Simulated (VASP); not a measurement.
Write the native input for VASP 6.6.1 that does the following.

* Task: single point
* Functional: r2SCAN
* Potentials or basis: VASP PAW PBE potentials, release 64 (Gd, N)
* Cutoff: 880 eV
* k mesh: 12 × 12 × 12
* Occupations: gaussian, width 0.05 eV
* Spin: no spin polarisation
* Dipole correction: no
* Second try: not_converged
* Further INCAR settings: ALGO = All; EDIFF = 1e-06; NBANDS = 18

GdN:

```
Gd N
1.0
     3.38678    0.00000    0.00000
    -1.69339    2.93304    0.00000
     0.00000    0.00000    3.08011
Gd N
1 1
Direct
  0.00000 0.00000 0.00000
  0.66667 0.33333 0.50000
```

One way to write it, as run:

POSCAR

```
GdN
1.0
    3.3867809642      0.0000000000      0.0000000000
   -1.6933904821      2.9330383520      0.0000000000
    0.0000000000      0.0000000000      3.0801088260
Gd N
1 1
Direct
    0.0000000000      0.0000000000      0.0000000000
    0.6666666667      0.3333333333      0.5000000000
```

INCAR.step1

```
ALGO     = All            # electronic algorithm
EDIFF    = 1E-5           # SCF threshold, eV
ENCUT    = 880            # plane-wave cutoff, eV
GGA      = PE             # functional
GGA_COMPAT= F            
ISEARCH  = 1            
ISMEAR   = 0              # smearing method
KPAR     = 4            
LASPH    = T              # aspherical terms in the spheres
LCHARG   = F              # write CHGCAR
LMAXMIX  = 6              # l up to which the mixer works
LREAL    = F              # projectors in reciprocal space
LWAVE    = T              # write WAVECAR
NBANDS   = 18             # bands
NELM     = 300            # most SCF steps
PREC     = Accurate       # precision mode
SIGMA    = 0.05           # smearing width, eV
```

INCAR.step2

```
ALGO     = All            # electronic algorithm
EDIFF    = 1E-6           # SCF threshold, eV
ENCUT    = 880            # plane-wave cutoff, eV
GGA_COMPAT= F            
ISEARCH  = 1            
ISIF     = 2              # what is computed and relaxed
ISMEAR   = 0              # smearing method
ISTART   = 1            
KPAR     = 4            
LASPH    = T              # aspherical terms in the spheres
LCHARG   = F              # write CHGCAR
LMAXMIX  = 6              # l up to which the mixer works
LMIXTAU  = T            
LREAL    = F              # projectors in reciprocal space
LWAVE    = F              # write WAVECAR
METAGGA  = R2SCAN         # meta-GGA
NBANDS   = 18             # bands
NELM     = 300            # most SCF steps
PREC     = Accurate       # precision mode
SIGMA    = 0.05           # smearing width, eV
```

KPOINTS

```
k-points
0
Gamma
  12 12 12
```

Potentials or basis: VASP PAW PBE potentials, release 64 (Gd, N).

The run is started by

```sh
$ cat potpaw_PBE.64/Gd/POTCAR potpaw_PBE.64/N/POTCAR > POTCAR
$ cp INCAR.step1 INCAR
$ mpirun -np 4 vasp_std > vasp.out
$ cp INCAR.step2 INCAR
$ mpirun -np 4 vasp_std > vasp.out
```

It gave:

| Quantity | Value |
| --- | --- |
| Pressure | -1.1 GPa |
| Band gap on the k mesh | zero (an odd number of electrons rules out a gap without spin polarisation) |

Caveat: the PAW data sets were made with another functional, which shifts forces and pressure a little; spin-orbit coupling is left out, which moves the levels of the heavy elements; an odd number of electrons without spin polarisation forces a metal; a magnetic or distorted state may lie lower; the run has no spin polarisation; semilocal functionals describe open f shells poorly, which spoils levels, moments and volumes.

Run time: 5.7 min on 4 MPI ranks on Intel(R) Xeon(R) 6975P-C (Granite Rapids), with other jobs on the host, peak memory 0.48 GiB a rank.
